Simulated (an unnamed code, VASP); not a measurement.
# Two plane-wave programs on Ti

```
Ti
1.0
    -1.70375    1.70375    1.70375
     1.70375   -1.70375    1.70375
     1.70375    1.70375   -1.70375
Ti
1
Direct
  0.00000 0.00000 0.00000
```

Alike in both runs: task single point; functional PBE; k mesh 18 × 18 × 18; occupations gaussian, width 0.1 eV; no spin polarisation.

```csv
,VASP,unnamed code
version,VASP 6.6.1,unnamed code
potentials or method,"VASP PAW PBE potentials, release 64 (Ti_sv), cutoff 500 eV","scalar-relativistic, plane waves, PAW"
valence electrons in the cell,12,12
```

VASP gave:

* gap on the k mesh at the Fermi level (eV): none
* pressure (GPa): -11.6

Estimate the unnamed code's values.

gap on the k mesh at the Fermi level (eV): none; pressure (GPa): -11.5.

A gap of «none» marks a metal or a gap that the smearing closes. The functional is the same, so the differences come from potentials, cutoffs and numerics.
